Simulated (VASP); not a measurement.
Here is a VASP 6.6.1 calculation.

INCAR

```
ALGO = Normal ; EDIFF = 1E-6
ENCUT = 500 ; GGA = PE
GGA_COMPAT = False ; ISIF = 2
ISMEAR = 0 ; LASPH = True
LCHARG = False ; LREAL = False
LWAVE = False ; NBANDS = 22
NELM = 120 ; PREC = Accurate
SIGMA = 0.15
```

Contents of KPOINTS:

```
k-points
0
Gamma
  4 4 4
```

Contents of POSCAR:

```
GaH
1.0
    0.0000000000      2.9265403696      2.9265403696
    2.9265403696      0.0000000000      2.9265403696
    2.9265403696      2.9265403696      0.0000000000
Ga H
2 2
Direct
    0.5000000000      0.5000000000      0.5000000000
    0.7500000000      0.7500000000      0.7500000000
    0.0000000000      0.0000000000      0.0000000000
    0.2500000000      0.2500000000      0.2500000000
```

Potentials or basis: VASP PAW PBE potentials, release 64 (Ga_d, H).

Launch:

```console
$ cat potpaw_PBE.64/Ga_d/POTCAR potpaw_PBE.64/H/POTCAR > POTCAR
$ mpirun -np 1 vasp_std > vasp.out
```

(1) What does it give for the pressure?

(2) What does it give for the band gap on the k mesh?

Results:

(1) -0.2 GPa.

(2) zero (bands 14 and 15 overlap by 3.50 eV).

Caveat: the k points lie up to 0.46 Å⁻¹ apart, too coarse for converged energies and pressures of a metal.

The PBE single point behind this (4 atoms in its input) needed 20 s (wall time) on one MPI rank of Intel Xeon 8259CL. The host was shared, so the time is rough.
